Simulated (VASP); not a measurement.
# Mn3FeSi4 (base) (R3) in VASP: single point with PBE

Aim: the single point of Mn3FeSi4 (base) with PBE.

All numbers are computed with VASP 6.6.1; they aren't measurements. Logs are shortened: lines on timing, memory, paths and dates and some standing lists are left out, and cuts for length are marked.

**1. The cell of the first run**

It takes space group R3 (No. 146, trigonal). The conventional cell has a = 6.313 Å, b = 6.313 Å, c = 7.731 Å, α = 90.00°, β = 90.00°, γ = 120.00°. Within 3.0 Å of Fe (site symmetry 3) lie 7 Si at 2.25 to 2.49 Å and 6 Mn at 2.74 Å. Mn (site symmetry 1) has 7 Si at 2.25 to 2.49 Å and 4 Mn at 2.74 Å and 2 Fe at 2.74 Å within 3.0 Å. Within 3.0 Å of Si (site symmetry 3) lie 1 Fe at 2.25 Å and 6 Mn at 2.35 to 2.49 Å and 6 Si at 2.76 Å. Within 3.0 Å of Si (site symmetry 1) lie 5 Mn at 2.25 to 2.49 Å and 2 Fe at 2.35 to 2.49 Å and 6 Si at 2.76 Å.

**2. Single point, PBE, collinear spin, ferromagnetic start**

The input, INCAR:

```
ALGO = Normal ; EDIFF = 1E-6
ENCUT = 600 ; GGA = PE
GGA_COMPAT = F ; ISIF = 2
ISMEAR = 0 ; ISPIN = 2
LASPH = T ; LCHARG = F
LMAXMIX = 4 ; LORBIT = 11
LREAL = F ; LWAVE = F
MAGMOM = 4 4 4 4 0 0 0 0 ; NBANDS = 46
NELM = 200 ; PREC = Accurate
SIGMA = 0.1
```

The input, KPOINTS:

```
k-points
0
Gamma
  4 4 4
```

The input, POSCAR:

```
Mn3FeSi4
1.0
    4.4637363300      0.0000000000      0.0000000000
    0.0000000000      4.4637363300      0.0000000000
    0.0000000000      0.0000000000      4.4637363300
Fe Mn Si
1 3 4
Direct
    0.3635403900      0.1364596100      0.8635403900
    0.1364596100      0.8635403900      0.3635403900
    0.8635403900      0.3635403900      0.1364596100
    0.6364596100      0.6364596100      0.6364596100
    0.6542152300      0.8457847700      0.1542152300
    0.8457847700      0.1542152300      0.6542152300
    0.1542152300      0.6542152300      0.8457847700
    0.3457847700      0.3457847700      0.3457847700
```

Potentials or basis: VASP PAW PBE potentials, release 64 (Fe, Mn_pv, Si).

Command:

```
cat potpaw_PBE.64/Fe/POTCAR potpaw_PBE.64/Mn_pv/POTCAR potpaw_PBE.64/Si/POTCAR > POTCAR
mpirun -np 1 vasp_std > vasp.out
```

OUTCAR:

```text
EDIFF = 1E-6
   ENCUT = 600
   GGA = PE
   ISIF = 2
   ISMEAR = 0
   ISPIN = 2
   LASPH = T
   LORBIT = 11
   LREAL = F
   NELM = 200
   PREC = Accurate

 ion  position               nearest neighbor table
   1  0.364  0.136  0.864-   5 2.25   6 2.35   7 2.35   8 2.35   7 2.49   8 2.49   6 2.49   2 2.74
                             2 2.74   3 2.74   4 2.74   3 2.74   4 2.74
   2  0.136  0.864  0.364-   6 2.25   5 2.35   7 2.35   8 2.35   5 2.49   7 2.49   8 2.49   1 2.74
                             1 2.74   3 2.74   3 2.74   4 2.74   4 2.74
   3  0.864  0.364  0.136-   7 2.25   6 2.35   5 2.35   8 2.35   6 2.49   5 2.49   8 2.49   1 2.74
                             4 2.74   2 2.74   2 2.74   1 2.74   4 2.74
   4  0.636  0.636  0.636-   8 2.25   6 2.35   7 2.35   5 2.35   6 2.49   5 2.49   7 2.49   2 2.74
                             3 2.74   1 2.74   3 2.74   1 2.74   2 2.74
   5  0.654  0.846  0.154-   1 2.25   2 2.35   3 2.35   4 2.35   3 2.49   4 2.49   2 2.49   8 2.76
                             6 2.76   6 2.76   8 2.76   7 2.76   7 2.76
   6  0.846  0.154  0.654-   2 2.25   1 2.35   3 2.35   4 2.35   1 2.49   3 2.49   4 2.49   8 2.76
                             5 2.76   5 2.76   7 2.76   7 2.76   8 2.76
   7  0.154  0.654  0.846-   3 2.25   2 2.35   1 2.35   4 2.35   2 2.49   1 2.49   4 2.49   8 2.76
                             8 2.76   5 2.76   6 2.76   6 2.76   5 2.76
   8  0.346  0.346  0.346-   4 2.25   2 2.35   3 2.35   1 2.35   2 2.49   1 2.49   3 2.49   5 2.76
                             6 2.76   7 2.76   7 2.76   5 2.76   6 2.76

  LATTYP: Found a simple cubic cell.
 ALAT       =     4.4637363300

  Lattice vectors:

 A1 = (   4.4637363300,   0.0000000000,   0.0000000000)
 A2 = (   0.0000000000,   4.4637363300,   0.0000000000)
 A3 = (   0.0000000000,   0.0000000000,   4.4637363300)

Analysis of symmetry for initial positions (statically):
=====================================================================
 Subroutine PRICEL returns:
 Original cell was already a primitive cell.

 Routine SETGRP: Setting up the symmetry group for a
 simple cubic supercell.

 Subroutine GETGRP returns: Found  3 space group operations
 (whereof  1 operations were pure point group operations)
 out of a pool of 48 trial point group operations.

The static configuration has the point symmetry C_1 .
 The point group associated with its full space group is C_3 .

Analysis of symmetry for dynamics (positions and initial velocities):
=====================================================================
 Subroutine PRICEL returns:
 Original cell was already a primitive cell.

 Routine SETGRP: Setting up the symmetry group for a
 simple cubic supercell.

 Subroutine GETGRP returns: Found  3 space group operations
 (whereof  1 operations were pure point group operations)
 out of a pool of 48 trial point group operations.

The dynamic configuration has the point symmetry C_1 .
[... 168 lines left out ...]
 val. band max:       11.1004219258   @ k =  -0.2500   0.5000   0.0000
 cond. band min:      11.1301264983   @ k =   0.2500   0.5000   0.2500
 fundamental gap:      0.0297045725
 Fermi energy:        11.1238500025

 spin component 1

 k-point     1 :       0.0000    0.0000    0.0000
  band No.  band energies     occupation
      1     -37.1168      1.00000
      2     -37.1168      1.00000
      3     -37.0902      1.00000
      4     -37.0304      1.00000
      5     -37.0112      1.00000
      6     -37.0112      1.00000
[... 633 lines left out ...]
     42      17.2281      0.00000
     43      17.2281      0.00000
 Fermi energy:        11.1238500025

 spin component 2

 k-point     1 :       0.0000    0.0000    0.0000
  band No.  band energies     occupation
      1     -36.3499      1.00000
      2     -36.3499      1.00000
      3     -36.2749      1.00000
      4     -36.1376      1.00000
      5     -36.0979      1.00000
      6     -36.0979      1.00000
[... 633 lines left out ...]
     42      17.3962      0.00000
     43      17.3962      0.00000
 [bands above 43 left out]

------------------------ aborting loop because EDIFF is reached ----------------------------------------

  FORCE on cell =-STRESS in cart. coord.  units (eV):
  Direction    XX          YY          ZZ          XY          YZ          ZX
  --------------------------------------------------------------------------------------
  -------------------------------------------------------------------------------------
  Total        2.7836626      2.7836626      2.7836626      0.3147938      0.3147938     -0.3147938
  in kB       50.1454548     50.1454548     50.1454548      5.6707582      5.6707582     -5.6707582
  external PRESSURE =      50.1454548 kB  Pullay stress =       0.0000000 kB

 VOLUME and BASIS-vectors are now :
 -----------------------------------------------------------------------------
  energy-cutoff  :      600.00
  volume of cell :       88.94
      direct lattice vectors                 reciprocal lattice vectors
     4.463736330  0.000000000  0.000000000     0.224027569  0.000000000  0.000000000
     0.000000000  4.463736330  0.000000000     0.000000000  0.224027569  0.000000000
     0.000000000  0.000000000  4.463736330     0.000000000  0.000000000  0.224027569

 POSITION                                       TOTAL-FORCE (eV/Angst)
 -----------------------------------------------------------------------------------
      1.62275      0.60912      3.85462        -0.048926      0.048926     -0.048926
      0.60912      3.85462      1.62275         0.038595     -0.171099     -0.067635
      3.85462      1.62275      0.60912        -0.067635     -0.038595      0.171099
      2.84099      2.84099      2.84099         0.171099      0.067635      0.038595
      2.92024      3.77536      0.68838        -0.011501      0.011501     -0.011501
      3.77536      0.68838      2.92024        -0.185390      0.041720      0.145477
      0.68838      2.92024      3.77536         0.145477      0.185390     -0.041720
      1.54349      1.54349      1.54349        -0.041720     -0.145477     -0.185390
 -----------------------------------------------------------------------------------
    total drift:                               -0.000025      0.000022     -0.000023

  FREE ENERGIE OF THE ION-ELECTRON SYSTEM (eV)
  ---------------------------------------------------
  free  energy   TOTEN  =       -60.6591993407 eV

  energy  without entropy=      -60.6274991385  energy(sigma->0) =      -60.64334924

 total charge

# of ion       s       p       d       tot
------------------------------------------
    1        0.446   0.651   6.534   7.631
    2        0.343   6.407   5.337  12.087
    3        0.343   6.407   5.337  12.087
    4        0.343   6.407   5.337  12.087
    5        0.742   0.924   0.000   1.666
    6        0.743   0.918   0.000   1.661
    7        0.743   0.918   0.000   1.661
    8        0.743   0.918   0.000   1.661
--------------------------------------------------
tot          4.447  23.548  22.545  50.540

 magnetization (x)

# of ion       s       p       d       tot
------------------------------------------
    1       -0.003  -0.001   0.410   0.405
    2        0.001   0.007   0.817   0.826
    3        0.001   0.007   0.817   0.826
    4        0.001   0.007   0.817   0.826
    5       -0.009  -0.025   0.000  -0.035
    6       -0.009  -0.023   0.000  -0.031
    7       -0.009  -0.023   0.000  -0.031
    8       -0.009  -0.023   0.000  -0.031
--------------------------------------------------
tot         -0.034  -0.074   2.862   2.753
```

OSZICAR:

```text
N       E                     dE             d eps       ncg     rms          rms(c)
DAV:   1     0.729566601709E+03    0.72957E+03   -0.34583E+04  2608   0.180E+03
DAV:   2    -0.429493686671E+01   -0.73386E+03   -0.69792E+03  2576   0.499E+02
DAV:   3    -0.625276970939E+02   -0.58233E+02   -0.55455E+02  2742   0.150E+02
DAV:   4    -0.647401250741E+02   -0.22124E+01   -0.21807E+01  3228   0.286E+01
DAV:   5    -0.648094539042E+02   -0.69329E-01   -0.69264E-01  3310   0.557E+00    0.419E+01
DAV:   6    -0.692503608156E+02   -0.44409E+01   -0.10278E+02  3554   0.988E+01    0.341E+01
DAV:   7    -0.675811219198E+02    0.16692E+01   -0.47543E+01  3406   0.113E+02    0.363E+01
DAV:   8    -0.611528962203E+02    0.64282E+01   -0.25820E+01  3656   0.401E+01    0.119E+01
DAV:   9    -0.607340412131E+02    0.41886E+00   -0.21646E+00  3590   0.134E+01    0.433E+00
DAV:  10    -0.606674712235E+02    0.66570E-01   -0.24096E-01  3298   0.451E+00    0.280E+00
DAV:  11    -0.606578557186E+02    0.96155E-02   -0.54080E-02  3508   0.135E+00    0.104E+00
DAV:  12    -0.606595867457E+02   -0.17310E-02   -0.12131E-02  3434   0.696E-01    0.432E-01
DAV:  13    -0.606589365709E+02    0.65017E-03   -0.25933E-03  3522   0.458E-01    0.205E-01
DAV:  14    -0.606591789953E+02   -0.24242E-03   -0.62954E-04  3544   0.169E-01    0.903E-02
DAV:  15    -0.606592006570E+02   -0.21662E-04   -0.12241E-04  3490   0.932E-02    0.471E-02
DAV:  16    -0.606591977797E+02    0.28773E-05   -0.30534E-05  3608   0.525E-02    0.193E-02
DAV:  17    -0.606591991025E+02   -0.13228E-05   -0.47982E-06  2544   0.198E-02    0.859E-03
DAV:  18    -0.606591993407E+02   -0.23824E-06   -0.11076E-06  1728   0.109E-02
   1 F= -.60659199E+02 E0= -.60643349E+02  d E =-.317002E-01  mag=     2.7271
```

stdout:

```text
POSCAR found type information on POSCAR FeMnSi
 POSCAR found :  3 types and       8 ions
 scaLAPACK will be used
 LDA part: xc-table for (Slater+PW92), standard interpolation
 POSCAR, INCAR and KPOINTS ok, starting setup
 FFT: planning ... GRIDC
 FFT: planning ... GRID_SOFT
 FFT: planning ... GRID
 WAVECAR not read
 entering main loop
```

Wall time 90 s (1 thread of Intel Xeon 6975P-C (Granite Rapids), shared host); peak memory 0.3 GiB.

Results:

- Free energy: -60.6592 eV
- Pressure: 5.0 GPa
- Largest force: 0.239 eV/Å
- Net moment: 2.73 μB per cell
- Site moments: Fe +0.41; Mn +0.83; Si -0.04, -0.03 μB
- Valence electrons inside the program's atomic spheres: Fe 7.63; Mn 12.09; Si 1.67, 1.66

Forces in eV/Å, atoms in the order of the input:
```
Fe  -0.049  0.049 -0.049
Mn   0.039 -0.171 -0.068
Mn  -0.068 -0.039  0.171
Mn   0.171  0.068  0.039
Si  -0.012  0.012 -0.012
Si  -0.185  0.042  0.145
Si   0.145  0.185 -0.042
Si  -0.042 -0.145 -0.185
```

Stress tensor (GPa, compression positive):
```
 5.01  0.57 -0.57
 0.57  5.01  0.57
-0.57  0.57  5.01
```

Caveat: the moment fell far below its start of 4 μB, so a state of higher moment may lie lower in energy.
